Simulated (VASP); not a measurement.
# Na5P2S8 (a cell with a defect) in VASP: single point with PBE+D3(BJ)

Aim: the single point of Na5P2S8 (a cell with a defect) with PBE+D3(BJ).

All numbers are computed with VASP 6.6.1; they aren't measurements. Logs are shortened: lines on timing, memory, paths and dates and some standing lists are left out, and cuts for length are marked.

### 1 The cell of the first run

The cell holds a defect, 15 atoms: a = 6.924 Å, b = 6.924 Å, c = 7.077 Å, α = 90.00°, β = 90.00°, γ = 90.00°.

### 2 Single point, PBE+D3(BJ)

Contents of INCAR:

```
PREC = Accurate
ENCUT = 400
EDIFF = 1E-6
ISMEAR = -1
SIGMA = 0.05
LREAL = F
LASPH = T
NELM = 120
ALGO = Normal
ISIF = 2
LWAVE = F
LCHARG = F
GGA = PE
IVDW = 12
NBANDS = 60
NELECT = 94.0
GGA_COMPAT = F
```

Contents of KPOINTS:

```
Automatic mesh
0
Gamma
  1 1 1
```

Contents of POSCAR:

```
Na5P2S8
1.0
    6.9236910000      0.0000000000      0.0000000000
    0.0000000000      6.9236910000      0.0000000000
    0.0000000000      0.0000000000      7.0771410000
Na P S
5 2 8
Direct
    0.3014577051      0.4620367951      0.5039746983
    0.5001523032     -0.0268787270      0.4354583299
    0.5170941338     -0.0318471752     -0.0444953690
   -0.0206392804      0.5452438591      1.0666030251
   -0.0276297715      0.0803039881      0.0004380300
    0.0075826608      0.0235423562      0.4820449388
    0.4623256584      0.4838604149      0.0037020599
    0.2601647012      0.2837070574      0.1424869167
    0.2774531677      0.6566584211      0.8538758801
    0.6635622531      0.3292752377      0.8648266298
    0.8506012183      0.2208215242      0.3436274620
    0.1277353365      0.8321572988      0.3110719428
    0.6163331090      0.6516610866      0.1824465557
    0.2160408372      0.1138843429      0.6668653345
    0.8232458670      0.8840082551      0.6758378843
```

Potentials or basis: VASP PAW PBE potentials, release 64 (Na_pv, P, S).

Run with:

```console
$ cat potpaw_PBE.64/Na_pv/POTCAR potpaw_PBE.64/P/POTCAR potpaw_PBE.64/S/POTCAR > POTCAR
$ mpirun -np 1 vasp_gam > vasp.out
```

OUTCAR:

```text
PREC = Accurate
   ENCUT = 400
   EDIFF = 1E-6
   ISMEAR = -1
   LREAL = F
   LASPH = T
   NELM = 120
   ISIF = 2
   GGA = PE
   IVDW = 12
   NELECT = 94.0
 IVDW          = 12

 ion  position               nearest neighbor table
   1  0.301  0.462  0.504-  14 2.74
   2  0.500  0.973  0.435-  14 2.74
   3  0.517  0.968  0.956-  10 2.77
   4  0.979  0.545  0.067-   9 2.67   8 2.71  13 2.74
   5  0.972  0.080  0.000-   8 2.64  11 2.75
   6  0.008  0.024  0.482-  12 1.98  11 2.00  14 2.05  15 2.11
   7  0.462  0.484  0.004-  10 2.01  13 2.02   9 2.05   8 2.20
   8  0.260  0.284  0.142-   7 2.20   5 2.64   4 2.71
   9  0.277  0.657  0.854-   7 2.05   4 2.67
  10  0.664  0.329  0.865-   7 2.01   3 2.77
  11  0.851  0.221  0.344-   6 2.00   5 2.75
  12  0.128  0.832  0.311-   6 1.98
  13  0.616  0.652  0.182-   7 2.02   4 2.74
  14  0.216  0.114  0.667-   6 2.05   1 2.74   2 2.74
  15  0.823  0.884  0.676-   6 2.11

  LATTYP: Found a simple tetragonal cell.
 ALAT       =     6.9236910000
 C/A-ratio  =     1.0221630341

  Lattice vectors:

 A1 = (   6.9236910000,   0.0000000000,   0.0000000000)
 A2 = (   0.0000000000,   6.9236910000,   0.0000000000)
 A3 = (   0.0000000000,   0.0000000000,   7.0771410000)

Analysis of symmetry for initial positions (statically):
=====================================================================
 Subroutine PRICEL returns:
 Original cell was already a primitive cell.

 Routine SETGRP: Setting up the symmetry group for a
 simple tetragonal supercell.

 Subroutine GETGRP returns: Found  1 space group operations
 (whereof  1 operations were pure point group operations)
 out of a pool of 16 trial point group operations.

The static configuration has the point symmetry C_1 .

Analysis of symmetry for dynamics (positions and initial velocities):
=====================================================================
 Subroutine PRICEL returns:
 Original cell was already a primitive cell.

 Routine SETGRP: Setting up the symmetry group for a
 simple tetragonal supercell.

 Subroutine GETGRP returns: Found  1 space group operations
 (whereof  1 operations were pure point group operations)
 out of a pool of 16 trial point group operations.

The dynamic configuration has the point symmetry C_1 .

 Subroutine INISYM returns: Found  1 space group operations
 (whereof  1 operations are pure point group operations),
 and found     1 'primitive' translations

----------------------------------------------------------------------------------------

                                     Primitive cell

  volume of cell :     339.2604

  direct lattice vectors                    reciprocal lattice vectors
     6.923691000  0.000000000  0.000000000     0.144431633  0.000000000  0.000000000
     0.000000000  6.923691000  0.000000000     0.000000000  0.144431633  0.000000000
     0.000000000  0.000000000  7.077141000     0.000000000  0.000000000  0.141299997

  length of vectors
     6.923691000  6.923691000  7.077141000     0.144431633  0.144431633  0.141299997

  position of ions in fractional coordinates (direct lattice)
     0.301457705  0.462036795  0.503974698
     0.500152303  0.973121273  0.435458330
     0.517094134  0.968152825  0.955504631
     0.979360720  0.545243859  0.066603025
     0.972370228  0.080303988  0.000438030
     0.007582661  0.023542356  0.482044939
     0.462325658  0.483860415  0.003702060
     0.260164701  0.283707057  0.142486917
     0.277453168  0.656658421  0.853875880
     0.663562253  0.329275238  0.864826630
     0.850601218  0.220821524  0.343627462
     0.127735337  0.832157299  0.311071943
     0.616333109  0.651661087  0.182446556
     0.216040837  0.113884343  0.666865335
     0.823245867  0.884008255  0.675837884

  ion indices of the primitive-cell ions
   primitive index   ion index
                 1           1
                 2           2
                 3           3
                 4           4
                 5           5
                 6           6
                 7           7
                 8           8
                 9           9
                10          10
                11          11
                12          12
                13          13
                14          14
                15          15

----------------------------------------------------------------------------------------

 KPOINTS: Automatic mesh

Automatic generation of k-mesh.
 Grid dimensions read from file:
 generate k-points for:    1    1    1

 Generating k-lattice:

  Cartesian coordinates                     Fractional coordinates (reciprocal lattice)
     0.144431633  0.000000000  0.000000000     1.000000000  0.000000000  0.000000000
     0.000000000  0.144431633  0.000000000     0.000000000  1.000000000  0.000000000
     0.000000000  0.000000000  0.141299997     0.000000000  0.000000000  1.000000000

  Length of vectors
     0.144431633  0.144431633  0.141299997

  Shift w.r.t. Gamma in fractional coordinates (k-lattice)
     0.000000000  0.000000000  0.000000000

 Subroutine IBZKPT returns following result:
 ===========================================

 Found      1 irreducible k-points:

 Following reciprocal coordinates:
            Coordinates               Weight
  0.000000  0.000000  0.000000      1.000000
   k-points           NKPTS =      1   k-points in BZ     NKDIM =      1   number of bands    NBANDS=     60
   number of dos      NEDOS =    301   number of ions     NIONS =     15
   total plane-waves  NPLWV = 110592
   dimension x,y,z NGX =    48 NGY =   48 NGZ =   48
   dimension x,y,z NGXF=    96 NGYF=   96 NGZF=   96
   ions per type =               5   2   8
   NGX,Y,Z   is equivalent  to a cutoff of  11.53, 11.53, 11.28 a.u.
   NGXF,Y,Z  is equivalent  to a cutoff of  23.05, 23.05, 22.55 a.u.
 SYSTEM =  unknown system
   PREC   = accura    normal or accurate (medium, high low for compatibility)
   ISTART =      0    job   : 0-new  1-cont  2-samecut
   ICHARG =      2    charge: 1-file 2-atom 10-const
   ISPIN  =      1    spin polarized calculation?
   LNONCOLLINEAR =      F non collinear calculations
   LSORBIT =      F    spin-orbit coupling
   LASPH  =      T    aspherical Exc in radial PAW
   ENCUT  =  400.0 eV  29.40 Ry    5.42 a.u.  11.29 11.29 11.54*2*pi/ulx,y,z
   NELM   =    120;   NELMIN=  2; NELMDL= -5     # of ELM steps
   EDIFF  = 0.1E-05   stopping-criterion for ELM
   LREAL  =      F    real-space projection
   EDIFFG = 0.1E-04   stopping-criterion for IOM
   NSW    =      0    number of steps for IOM
   IBRION =     -1    ionic relax: 0-MD 1-quasi-New 2-CG
   NFREE  =      0    steps in history (QN), initial steepest desc. (CG)
   ISIF   =      2    stress and relaxation
   ISYM   =      2    0-nonsym 1-usesym 2-fastsym
   POTIM  = 0.5000    time-step for ionic-motion
   TEBEG  =    0.0;   TEEND  =   0.0 temperature during run
   PSTRESS=    0.0 pullay stress
   NELECT =      94.0000    total number of electrons
   NUPDOWN=      -1.0000    fix difference up-down
   EMIN   =  10.00;   EMAX   =-10.00  energy-range for DOS
   EFERMI =   0.00;   METHOD = LEGACY
   ISMEAR =    -1;   SIGMA  =   0.05  broadening in eV -4-tet -1-fermi 0-gaus
   EFERMI_NEDOS =   21; number of points for ismear=-14 and -15
   IALGO  =     38    algorithm
   IMIX   =      4    mixing-type and parameters
     AMIX     =   0.40;   BMIX     =  1.00
     AMIX_MAG =   1.60;   BMIX_MAG =  1.00
  volume/ion in A,a.u.               =      22.62       152.63
  Fermi-wavevector in a.u.,A,eV,Ry     =   1.067267  2.016842 15.497834  1.139059
  Thomas-Fermi vector in A             =   2.202878
   LORBIT       =      0    0 simple, 1 ext, 2 COOP (PROOUT), +10 PAW based schemes
   GGA     = PE    functional components
   LHFCALC =     F    Hartree Fock is set to
   AEXX    =    0.0000 exact exchange contribution
   IVDW    =    12    specifies the selected vdW correction
   LEPSILON=     F    determine dielectric tensor
   LRPA    =     F    only Hartree local field effects (RPA)
 non-spin polarized calculation
  energy-cutoff  :      400.00
  volume of cell :      339.26
 maximum number of plane-waves:      3072
 NGX is ok and might be reduce to    48
   NGX = 23   NGY = 23   NGZ = 23

 number of electron      93.9999992 magnetization

 Free energy of the ion-electron system (eV)
  ---------------------------------------------------
  ext. energy  EPLUGINS =         0.00000000
  ---------------------------------------------------
  free energy    TOTEN  =       -58.15424171 eV

  energy without entropy =      -58.15424171  energy(sigma->0) =      -58.15424171

 E-fermi :   3.3887     XC(G=0):  -8.4035

 val. band max:        2.3127263772   @ k =   0.0000   0.0000   0.0000
 cond. band min:       4.4679006963   @ k =   0.0000   0.0000   0.0000
 fundamental gap:      2.1551743191
 Fermi energy:         3.3886924534

 k-point     1 :       0.0000    0.0000    0.0000
  band No.  band energies     occupation
      1     -21.2196      2.00000
      2     -21.2133      2.00000
      3     -21.1987      2.00000
      4     -21.1787      2.00000
      5     -21.1629      2.00000
      6     -21.1526      2.00000
[... 51 lines left out ...]
     58       7.8033      0.00000
     59       8.0122      0.00000
 [bands above 59 left out]

------------------------ aborting loop because EDIFF is reached ----------------------------------------

 Edisp (eV)   -3.84645

 E8    (eV) :    -1.5587

  FORCE on cell =-STRESS in cart. coord.  units (eV):
  Direction    XX          YY          ZZ          XY          YZ          ZX
  --------------------------------------------------------------------------------------
  -------------------------------------------------------------------------------------
  Total       6.14673     9.63681     9.78213    -0.77616     2.74338    -0.56102
  in kB      29.02831    45.51039    46.19670    -3.66547    12.95577    -2.64944
  external pressure =       40.25 kB  Pullay stress =        0.00 kB

 VOLUME and BASIS-vectors are now :
 -----------------------------------------------------------------------------
  energy-cutoff  :      400.00
  volume of cell :      339.26
      direct lattice vectors                 reciprocal lattice vectors
     6.923691000  0.000000000  0.000000000     0.144431633  0.000000000  0.000000000
     0.000000000  6.923691000  0.000000000     0.000000000  0.144431633  0.000000000
     0.000000000  0.000000000  7.077141000     0.000000000  0.000000000  0.141299997

 POSITION                                       TOTAL-FORCE (eV/Angst)
 -----------------------------------------------------------------------------------
      2.08720      3.19900      3.56670        -0.024424      0.179614     -0.074218
      3.46290      6.73759      3.08180         0.182732      0.021239      0.026150
      3.58020      6.70319      6.76224        -0.318120      0.102118     -0.218759
      6.78079      3.77510      0.47136        -0.381850     -0.009778      0.018633
      6.73239      0.55600      0.00310         0.077309     -0.324684     -0.376539
      0.05250      0.16300      3.41150        -0.905314     -0.549932      2.070069
      3.20100      3.35010      0.02620        -1.139635     -0.936428      0.418269
      1.80130      1.96430      1.00840         2.054839      1.209383     -0.214285
      1.92100      4.54650      6.04300         0.737465      0.052658     -0.412966
      4.59430      2.27980      6.12050        -0.229034     -0.042178     -0.710960
      5.88930      1.52890      2.43190        -0.447061      0.325537      0.121073
      0.88440      5.76160      2.20150         0.360744     -0.743104     -0.876782
      4.26730      4.51190      1.29120         0.071405      0.399185      0.859104
      1.49580      0.78850      4.71950         0.201528      0.726341     -0.283745
      5.69990      6.12060      4.78300        -0.240584     -0.409972     -0.345044
 -----------------------------------------------------------------------------------
    total drift:                                0.000252     -0.000019     -0.000224

  FREE ENERGIE OF THE ION-ELECTRON SYSTEM (eV)
  ---------------------------------------------------
  free  energy   TOTEN  =       -62.0006935531 eV

  energy  without entropy=      -62.0006935511  energy(sigma->0) =      -62.00069355
```

It used 32 s of CPU time on 1 thread of Intel Xeon 8481C (shared host).

What came out:

```
Free energy                : -62.0007 eV
Largest force              : 2.394 eV/Å
Dispersion energy per atom : -0.256 eV
```

Forces in eV/Å, atoms in the order of the input:
```
Na  -0.024  0.180 -0.074
Na   0.183  0.021  0.026
Na  -0.318  0.102 -0.219
Na  -0.382 -0.010  0.019
Na   0.077 -0.325 -0.377
P   -0.905 -0.550  2.070
P   -1.140 -0.936  0.418
S    2.055  1.209 -0.214
S    0.737  0.053 -0.413
S   -0.229 -0.042 -0.711
S   -0.447  0.326  0.121
S    0.361 -0.743 -0.877
S    0.071  0.399  0.859
S    0.202  0.726 -0.284
S   -0.241 -0.410 -0.345
```

Caveat: the k points lie up to 0.91 Å⁻¹ apart, too coarse for converged energies, forces and pressures; the cell carries a net charge on a neutralising background, which shifts energy and pressure; the cell is charged against a uniform background, so pressure and absolute levels hang on convention.
